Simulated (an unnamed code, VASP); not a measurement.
**SiO2: VASP beside the unnamed code**

The input INCAR:

```
PREC = Accurate ; ENCUT = 520
EDIFF = 1E-8 ; ISMEAR = -1
SIGMA = 0.02 ; LREAL = Auto
LASPH = True ; NELM = 80
ALGO = Normal ; ISIF = 2
LWAVE = False ; LCHARG = False
GGA = PE ; LEFG = True
NBANDS = 82
```

Contents of KPOINTS:

```
regular mesh
0
Gamma
  5 5 5
```

The input POSCAR:

```
SiO2
1.0
   -6.5170259300      6.5170259300      2.6240355350
    6.5170259300     -6.5170259300      2.6240355350
    6.5170259300      6.5170259300     -2.6240355350
Si O
8 16
Direct
    0.2102109600      0.3813018500      0.5915128100
    0.3813018500      0.7897890400      0.1710908900
    0.6186981500      0.2102109600      0.8289091100
    0.7897890400      0.3813018500      0.1710908900
    0.2102109600      0.6186981500      0.8289091100
    0.7897890400      0.6186981500      0.4084871900
    0.3813018500      0.2102109600      0.5915128100
    0.6186981500      0.7897890400      0.4084871900
    0.8928533400      0.1071466600      0.5000000000
    0.1071466600      0.6071466600      0.2142933200
    0.3928533400      0.8928533400      0.7857066800
    0.6071466600      0.3928533400      0.5000000000
    0.1071466600      0.8928533400      0.5000000000
    0.8928533400      0.3928533400      0.7857066800
    0.6071466600      0.1071466600      0.2142933200
    0.3928533400      0.6071466600      0.5000000000
    0.2430364900      0.5000000000      0.7430364900
    0.5000000000      0.7569635100      0.2569635100
    0.5000000000      0.2430364900      0.7430364900
    0.7569635100      0.5000000000      0.2569635100
    0.3132644400      0.3132644400      0.6265288800
    0.3132644400      0.6867355600      0.0000000000
    0.6867355600      0.3132644400      0.0000000000
    0.6867355600      0.6867355600      0.3734711200
```

Input for the unnamed code:

```yaml
crystal:
  lattice:
    - [-6.51702593, 6.51702593, 2.624035535]
    - [6.51702593, -6.51702593, 2.624035535]
    - [6.51702593, 6.51702593, -2.624035535]
  atoms:
    - { symbol: Si, position: [0.21021096, 0.38130185, 0.59151281] }
    - { symbol: Si, position: [0.38130185, 0.78978904, 0.17109089] }
    - { symbol: Si, position: [0.61869815, 0.21021096, 0.82890911] }
    - { symbol: Si, position: [0.78978904, 0.38130185, 0.17109089] }
    - { symbol: Si, position: [0.21021096, 0.61869815, 0.82890911] }
    - { symbol: Si, position: [0.78978904, 0.61869815, 0.40848719] }
    - { symbol: Si, position: [0.38130185, 0.21021096, 0.59151281] }
    - { symbol: Si, position: [0.61869815, 0.78978904, 0.40848719] }
    - { symbol: O, position: [0.89285334, 0.10714666, 0.5] }
    - { symbol: O, position: [0.10714666, 0.60714666, 0.21429332] }
    - { symbol: O, position: [0.39285334, 0.89285334, 0.78570668] }
    - { symbol: O, position: [0.60714666, 0.39285334, 0.5] }
    - { symbol: O, position: [0.10714666, 0.89285334, 0.5] }
    - { symbol: O, position: [0.89285334, 0.39285334, 0.78570668] }
    - { symbol: O, position: [0.60714666, 0.10714666, 0.21429332] }
    - { symbol: O, position: [0.39285334, 0.60714666, 0.5] }
    - { symbol: O, position: [0.24303649, 0.5, 0.74303649] }
    - { symbol: O, position: [0.5, 0.75696351, 0.25696351] }
    - { symbol: O, position: [0.5, 0.24303649, 0.74303649] }
    - { symbol: O, position: [0.75696351, 0.5, 0.25696351] }
    - { symbol: O, position: [0.31326444, 0.31326444, 0.62652888] }
    - { symbol: O, position: [0.31326444, 0.68673556, 0.0] }
    - { symbol: O, position: [0.68673556, 0.31326444, 0.0] }
    - { symbol: O, position: [0.68673556, 0.68673556, 0.37347112] }
kpoints:
  mp_grid: { grid: [5, 5, 5] }
scf:
  occupations: { method: fermi_dirac, width: 0.02 }
hamiltonian:
  xc: pbe
  pseudopotentials: { kind: paw, frozen_core: stored }
output:
  forces: true
  stress: true
  populations: true
  efg: { quadrupole_moments_barn: { O: -0.02558 } }
```

Alike in both runs: task electric field gradients; functional PBE; k mesh 5 × 5 × 5; occupations fermi-dirac, width 0.02 eV; no spin polarisation.

|  | VASP | unnamed code |
| --- | --- | --- |
| version | VASP 6.6.1 | unnamed code |
| potentials or method | VASP PAW PBE potentials, release 64 (Si, O) | plane-wave PAW, scalar-relativistic |
| plane-wave cutoff (eV) | 520 | 420 |
| valence electrons in the cell | 128 | 128 |

```tsv
	VASP	unnamed code	unnamed code less VASP
gap on the k mesh at the Fermi level (eV)	5.56	5.56	+0.002
pressure (GPa)	3.6	3.5	-0.08
traceless stress, the component that is largest in VASP (GPa)	-0.05	-0.07	-0.027
rms of the force components (eV/Å)	0.122	0.130	+0.0076
size of Vzz on the site where it differs most (V/Å²)	92.2	100.3	+8.07
```

Atom by atom the forces differ by 0.013 eV/Å (rms over components). With one functional, cell and mesh, what is left measures potentials, basis and numerics.

How long it took:

|  | VASP | unnamed code |
| --- | --- | --- |
| wall time | not given | 34 s |
| run on | 1 core | 1 thread |
| processor | virtual AMD Turin | AMD EPYC 9R14 (Zen 4) |
| launch command | `mpirun -np 1 vasp_std > vasp.out` | `dft run input.yaml --threads 1 --pin off --max-ram 3072MiB --backend cpu --events-out ev --progress --plain --runs-dir out` |

Each run was timed once on a host shared with other jobs, which can slow it. A run may also have computed things that aren't shown. The unnamed code was a development build.
